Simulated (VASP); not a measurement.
# BN (Cm) in VASP: further runs

BN is run at these levels: PBE; tasks: single point.

All numbers are computed with VASP 6.6.1; they aren't measurements. Logs are shortened: lines on timing, memory, paths and dates and some standing lists are left out, and cuts for length are marked.

### 1 The cell of the first run

The structure is monoclinic, space group Cm (No. 8). Conventional cell: a = 4.424 Å, b = 2.554 Å, c = 12.814 Å, α = 90.00°, β = 98.27°, γ = 90.00°. B (site symmetry m) has 4 N at 1.57 to 1.58 Å within 2.1 Å. Within 2.1 Å of B (site symmetry m) lie 4 N at 1.57 to 1.58 Å. B (site symmetry m) has 4 N at 1.57 to 1.58 Å and 1 B at 2.15 Å within 2.2 Å. Within 2.2 Å of B (site symmetry m) lie 5 N at 1.57 to 2.07 Å and 1 B at 2.15 Å. B (site symmetry m) has 4 N at 1.57 to 1.58 Å within 2.1 Å. Within 2.1 Å of B (site symmetry m) lie 4 N at 1.57 to 1.58 Å. N (site symmetry m) has 4 B at 1.57 to 1.58 Å within 2.1 Å. N (site symmetry m) has 4 B at 1.57 to 1.58 Å within 2.1 Å.

### 2 Single point, PBE (the part above a cut slid along it)

File INCAR:

```
SYSTEM = BN
ALGO = Normal
EDIFF = 1E-6
ENCUT = 520
GGA = PE
ISIF = 2
ISMEAR = 0
LASPH = .True.
LCHARG = .False.
LREAL = .False.
LWAVE = .False.
NBANDS = 36
NELM = 80
PREC = Accurate
SIGMA = 0.05
```

File KPOINTS:

```
k-points
0
Gamma
  10 10 2
  0 0 0
```

File POSCAR:

```
BN
1.0
   -2.5539396017      0.0000000000      0.0000000000
    1.2769698009     -2.2117765748      0.0000000000
   -2.2345694545      1.2901292761     12.6805650000
B N
6 6
Direct
    0.1997335236      0.8002664764      0.2290413333
    0.0053001903      0.9946998097      0.5623746667
   -0.1891331431      1.1891331431      0.8957080000
    0.6302835236      0.3697164764      0.0623746667
    0.4358501903      0.5641498097      0.3957080000
    0.2414168569      0.7585831431      0.7290413333
    0.2725386964      0.7274613036      0.1042253333
    0.0781053631      0.9218946369      0.4375586667
   -0.1163279703      1.1163279703      0.7708920000
    0.1197886964      0.8802113036      0.9375586667
    0.5086553631      0.4913446369      0.2708920000
    0.3142220297      0.6857779703      0.6042253333
```

Potentials or basis: VASP PAW PBE potentials, release 64 (B, N).

Launch:

```console
$ cat potpaw_PBE.64/B/POTCAR potpaw_PBE.64/N/POTCAR > POTCAR
$ mpirun -np 1 vasp_std > vasp.out
```

OUTCAR:

```text
SYSTEM = BN
   EDIFF = 1E-6
   ENCUT = 520
   GGA = PE
   ISIF = 2
   ISMEAR = 0
   LASPH = .True.
   LREAL = .False.
   NELM = 80
   PREC = Accurate

 ion  position               nearest neighbor table
   1  0.200  0.800  0.229-  11 1.57  11 1.57  11 1.57   7 1.58
   2  0.005  0.995  0.562-  12 1.57  12 1.57  12 1.57   8 1.58
   3  0.811  0.189  0.896-  10 1.57  10 1.57  10 1.57   9 1.58   4 2.15
   4  0.630  0.370  0.062-   7 1.57   7 1.57   7 1.57   3 2.15
   5  0.436  0.564  0.396-   8 1.57   8 1.57   8 1.57  11 1.58
   6  0.241  0.759  0.729-   9 1.57   9 1.57   9 1.57  12 1.58
   7  0.273  0.727  0.104-   4 1.57   4 1.57   4 1.57   1 1.58
   8  0.078  0.922  0.438-   5 1.57   5 1.57   5 1.57   2 1.58
   9  0.884  0.116  0.771-   6 1.57   6 1.57   6 1.57   3 1.58
  10  0.120  0.880  0.938-   3 1.57   3 1.57   3 1.57
  11  0.509  0.491  0.271-   1 1.57   1 1.57   1 1.57   5 1.58
  12  0.314  0.686  0.604-   2 1.57   2 1.57   2 1.57   6 1.58

  LATTYP: Found a base centered monoclinic cell.
 ALAT       =     4.4235531496
 B/A-ratio  =     0.5773502692
 C/A-ratio  =     2.8967299190
 COS(beta)  =    -0.1438518646

  Lattice vectors:

 A1 = (  -1.2769698009,   2.2117765748,   0.0000000000)
 A2 = (  -2.5539396017,   0.0000000000,   0.0000000000)
 A3 = (   1.5963399481,  -0.9216472987,  12.6805650000)

Analysis of symmetry for initial positions (statically):
=====================================================================
 Subroutine PRICEL returns:
 Original cell was already a primitive cell.

 Routine SETGRP: Setting up the symmetry group for a
 base centered monoclinic supercell.

 Subroutine GETGRP returns: Found  2 space group operations
 (whereof  2 operations were pure point group operations)
 out of a pool of  4 trial point group operations.

The static configuration has the point symmetry C_1h.

Analysis of symmetry for dynamics (positions and initial velocities):
=====================================================================
 Subroutine PRICEL returns:
 Original cell was already a primitive cell.

 Routine SETGRP: Setting up the symmetry group for a
 base centered monoclinic supercell.

 Subroutine GETGRP returns: Found  2 space group operations
 (whereof  2 operations were pure point group operations)
 out of a pool of  4 trial point group operations.

The dynamic configuration has the point symmetry C_1h.

 Subroutine INISYM returns: Found  2 space group operations
 (whereof  2 operations are pure point group operations),
 and found     1 'primitive' translations

----------------------------------------------------------------------------------------

                                     Primitive cell

  volume of cell :      71.6293

  direct lattice vectors                    reciprocal lattice vectors
    -2.553939602  0.000000000  0.000000000    -0.391551938 -0.226062617 -0.045999528
     1.276969801 -2.211776575  0.000000000     0.000000000 -0.452125233  0.045999528
    -2.234569454  1.290129276 12.680565000     0.000000000  0.000000000  0.078860839

  length of vectors
     2.553939602  2.553939602 12.940419735     0.454459221  0.454459221  0.078860839

  position of ions in fractional coordinates (direct lattice)
     0.199733524  0.800266476  0.229041333
     0.005300190  0.994699810  0.562374667
     0.810866857  0.189133143  0.895708000
     0.630283524  0.369716476  0.062374667
     0.435850190  0.564149810  0.395708000
     0.241416857  0.758583143  0.729041333
     0.272538696  0.727461304  0.104225333
     0.078105363  0.921894637  0.437558667
     0.883672030  0.116327970  0.770892000
     0.119788696  0.880211304  0.937558667
     0.508655363  0.491344637  0.270892000
     0.314222030  0.685777970  0.604225333

  ion indices of the primitive-cell ions
   primitive index   ion index
                 1           1
                 2           2
                 3           3
                 4           4
                 5           5
                 6           6
                 7           7
                 8           8
                 9           9
                10          10
                11          11
                12          12

----------------------------------------------------------------------------------------

 KPOINTS: k-points

Automatic generation of k-mesh.
 Grid dimensions read from file:
 generate k-points for:   10   10    2

 Generating k-lattice:

  Cartesian coordinates                     Fractional coordinates (reciprocal lattice)
    -0.039155194 -0.022606262 -0.004599953     0.100000000  0.000000000  0.000000000
     0.000000000 -0.045212523  0.004599953     0.000000000  0.100000000 -0.000000000
     0.000000000  0.000000000  0.039430420     0.000000000  0.000000000  0.500000000

  Length of vectors
     0.045445922  0.045445922  0.039430420

  Shift w.r.t. Gamma in fractional coordinates (k-lattice)
     0.000000000  0.000000000  0.000000000

 Subroutine IBZKPT returns following result:
 ===========================================

 Found     62 irreducible k-points:

 Following reciprocal coordinates:
            Coordinates               Weight
  0.000000  0.000000  0.000000      1.000000
  0.100000 -0.000000  0.000000      4.000000
  0.200000 -0.000000  0.000000      4.000000
  0.300000  0.000000  0.000000      4.000000
  0.400000 -0.000000  0.000000      4.000000
  0.500000  0.000000  0.000000      2.000000
[... 16 lines left out ...]
  0.300000  0.300000  0.000000      2.000000
  0.400000  0.300000  0.000000      4.000000
 [... further k-points ...]
   k-points           NKPTS =     62   k-points in BZ     NKDIM =     62   number of bands    NBANDS=     36
   number of dos      NEDOS =    301   number of ions     NIONS =     12
   total plane-waves  NPLWV =  38400
   dimension x,y,z NGX =    20 NGY =   20 NGZ =   96
   dimension x,y,z NGXF=    40 NGYF=   40 NGZF=  192
   ions per type =               6   6
   NGX,Y,Z   is equivalent  to a cutoff of  13.02, 13.02, 12.33 a.u.
   NGXF,Y,Z  is equivalent  to a cutoff of  26.04, 26.04, 24.67 a.u.
 SYSTEM =  BN
   PREC   = accura    normal or accurate (medium, high low for compatibility)
   ISTART =      0    job   : 0-new  1-cont  2-samecut
   ICHARG =      2    charge: 1-file 2-atom 10-const
   ISPIN  =      1    spin polarized calculation?
   LNONCOLLINEAR =      F non collinear calculations
   LSORBIT =      F    spin-orbit coupling
   LASPH  =      T    aspherical Exc in radial PAW
   ENCUT  =  520.0 eV  38.22 Ry    6.18 a.u.   4.75  4.75 24.06*2*pi/ulx,y,z
   NELM   =     80;   NELMIN=  2; NELMDL= -5     # of ELM steps
   EDIFF  = 0.1E-05   stopping-criterion for ELM
   LREAL  =      F    real-space projection
   EDIFFG = 0.1E-04   stopping-criterion for IOM
   NSW    =      0    number of steps for IOM
   IBRION =     -1    ionic relax: 0-MD 1-quasi-New 2-CG
   NFREE  =      0    steps in history (QN), initial steepest desc. (CG)
   ISIF   =      2    stress and relaxation
   ISYM   =      2    0-nonsym 1-usesym 2-fastsym
   POTIM  = 0.5000    time-step for ionic-motion
   TEBEG  =    0.0;   TEEND  =   0.0 temperature during run
   PSTRESS=    0.0 pullay stress
   NELECT =      48.0000    total number of electrons
   NUPDOWN=      -1.0000    fix difference up-down
   EMIN   =  10.00;   EMAX   =-10.00  energy-range for DOS
   EFERMI =   0.00;   METHOD = LEGACY
   ISMEAR =     0;   SIGMA  =   0.05  broadening in eV -4-tet -1-fermi 0-gaus
   EFERMI_NEDOS =   21; number of points for ismear=-14 and -15
   IALGO  =     38    algorithm
   IMIX   =      4    mixing-type and parameters
     AMIX     =   0.40;   BMIX     =  1.00
     AMIX_MAG =   1.60;   BMIX_MAG =  1.00
  volume/ion in A,a.u.               =       5.97        40.28
  Fermi-wavevector in a.u.,A,eV,Ry     =   1.432600  2.707222 27.923836  2.052344
  Thomas-Fermi vector in A             =   2.552210
   LORBIT       =      0    0 simple, 1 ext, 2 COOP (PROOUT), +10 PAW based schemes
   GGA     = PE    functional components
   LHFCALC =     F    Hartree Fock is set to
   AEXX    =    0.0000 exact exchange contribution
   IVDW    =     0    specifies the selected vdW correction
   LEPSILON=     F    determine dielectric tensor
   LRPA    =     F    only Hartree local field effects (RPA)
 non-spin polarized calculation
 Gauss-broadening in eV      SIGMA  =   0.05
  energy-cutoff  :      520.00
  volume of cell :       71.63
 maximum number of plane-waves:      1947
   NGX =  9   NGY =  9   NGZ = 49

 number of electron      47.9999992 magnetization

 Free energy of the ion-electron system (eV)
  ---------------------------------------------------
  ext. energy  EPLUGINS =         0.00000000
  ---------------------------------------------------
  free energy    TOTEN  =      -101.97408338 eV

  energy without entropy =     -101.97408338  energy(sigma->0) =     -101.97408338

 E-fermi :   7.8992     XC(G=0): -12.7965

 val. band max:        7.6383418458   @ k =   0.0000   0.0000   0.0000
 cond. band min:      10.3469026281   @ k =   0.5000   0.0000   0.0000
 fundamental gap:      2.7085607823
 Fermi energy:         7.8992224275

 k-point     1 :       0.0000    0.0000    0.0000
  band No.  band energies     occupation
      1     -12.9073      2.00000
      2     -12.2241      2.00000
      3     -12.0320      2.00000
      4     -10.4175      2.00000
      5     -10.2252      2.00000
      6      -8.6381      2.00000
[... 28 lines left out ...]
     35      17.1107      0.00000
     36      17.1432      0.00000
[... 866 lines left out ...]
      6      -6.6787      2.00000
[... 28 lines left out ...]
     35      20.4075      0.00000
     36      20.9339      0.00000

 [... further k-points ...]

------------------------ aborting loop because EDIFF is reached ----------------------------------------

  FORCE on cell =-STRESS in cart. coord.  units (eV):
  Direction    XX          YY          ZZ          XY          YZ          ZX
  --------------------------------------------------------------------------------------
  -------------------------------------------------------------------------------------
  Total       -0.5428288     -2.6661164      3.6481661     -1.8388210      0.3434442     -0.5948626
  in kB      -12.1417971    -59.6347230     81.6008544    -41.1300803      7.6820344    -13.3056702
  external PRESSURE =       3.2747781 kB  Pullay stress =       0.0000000 kB

 VOLUME and BASIS-vectors are now :
 -----------------------------------------------------------------------------
  energy-cutoff  :      520.00
  volume of cell :       71.63
      direct lattice vectors                 reciprocal lattice vectors
    -2.553939602  0.000000000  0.000000000    -0.391551938 -0.226062617 -0.045999528
     1.276969801 -2.211776575  0.000000000     0.000000000 -0.452125233  0.045999528
    -2.234569454  1.290129276 12.680565000     0.000000000  0.000000000  0.078860839

 POSITION                                       TOTAL-FORCE (eV/Angst)
 -----------------------------------------------------------------------------------
      0.00000     -1.47452      2.90437        -0.144324      0.083325      0.284736
     -0.00000     -1.47452      7.13123        -0.000195      0.000112      0.194421
     -3.83091      0.73726     11.35808        -0.476149      0.274905      0.044761
     -1.27697     -0.73726      0.79095         0.760469     -0.439057      1.249731
     -1.27697     -0.73726      5.01780        -0.012979      0.007494      0.194910
     -1.27697     -0.73726      9.24466        -0.002817      0.001626      0.242481
      0.00000     -1.47452      1.32164        -0.585277      0.337910      0.108949
     -0.00000     -1.47452      5.54849        -0.001127      0.000651     -0.195274
     -3.83091      0.73726      9.77535         0.039602     -0.022864     -0.486019
     -1.27697     -0.73726     11.88877         0.448341     -0.258850     -1.262904
     -1.27697     -0.73726      3.43506        -0.027240      0.015727     -0.169746
     -1.27697     -0.73726      7.66192         0.001695     -0.000979     -0.206046
 -----------------------------------------------------------------------------------
    total drift:                               -0.000031      0.000018     -0.000207

  FREE ENERGIE OF THE ION-ELECTRON SYSTEM (eV)
  ---------------------------------------------------
  free  energy   TOTEN  =      -101.9740833802 eV

  energy  without entropy=     -101.9740833802  energy(sigma->0) =     -101.97408338
```

It took 2.3 min on 1 thread of Intel Xeon Platinum 8124M at 3.00GHz (Skylake/Cascade Lake), shared host; peak memory 0.25 GiB.

Results:

```yaml
Free_energy: -101.9741 eV
Pressure: 0.3 GPa
Largest_force: 1.527 eV/Å
Band_gap_on_the_k_mesh: 2.71 eV (least direct gap 3.87 eV)
```

Forces in eV/Å, atoms in the order of the input:
```
B   -0.144  0.083  0.285
B    0.000  0.000  0.194
B   -0.476  0.275  0.045
B    0.760 -0.439  1.250
B   -0.013  0.007  0.195
B   -0.003  0.002  0.242
N   -0.585  0.338  0.109
N   -0.001  0.001 -0.195
N    0.040 -0.023 -0.486
N    0.448 -0.259 -1.263
N   -0.027  0.016 -0.170
N    0.002 -0.001 -0.206
```

Stress tensor (GPa, compression positive):
```
-1.21 -4.11 -1.33
-4.11 -5.96  0.77
-1.33  0.77  8.16
```

Levels at points of the mesh, in eV from the valence-band top:
```tsv
k point	band 20	band 21	band 22	band 23	band 24	band 25	band 26	band 27	band 28	band 29
(0.00, 0.00, 0.00)	-0.63	-0.55	-0.17	-0.07	0.00	6.55	7.92	8.12	8.56	8.60
(0.50, 0.00, 0.00)	-3.68	-3.38	-3.07	-2.28	-1.17	2.71	6.34	6.47	6.72	7.20
(0.50, 0.50, 0.00)	-3.65	-3.28	-3.11	-2.28	-2.23	3.75	6.38	6.45	6.68	7.17
(0.00, 0.00, 0.50)	-0.73	-0.60	-0.54	-0.13	-0.10	6.59	7.97	8.08	8.49	8.74
(0.50, 0.00, 0.50)	-3.80	-3.66	-2.81	-2.36	-1.19	2.74	6.34	6.54	6.77	6.94
(0.50, 0.50, 0.50)	-3.85	-3.50	-2.70	-2.35	-2.21	3.74	6.36	6.53	6.74	6.84
```

Caveat: the cell differs from its parent crystal (the part above a cut slid along it); the stress differs along the axes, from -6 to 8 GPa; forces of over 1 eV/Å act on the atoms, so gaps and moduli don't describe the material at rest. A k mesh can miss the band edges.

[end of part 1 of 3]
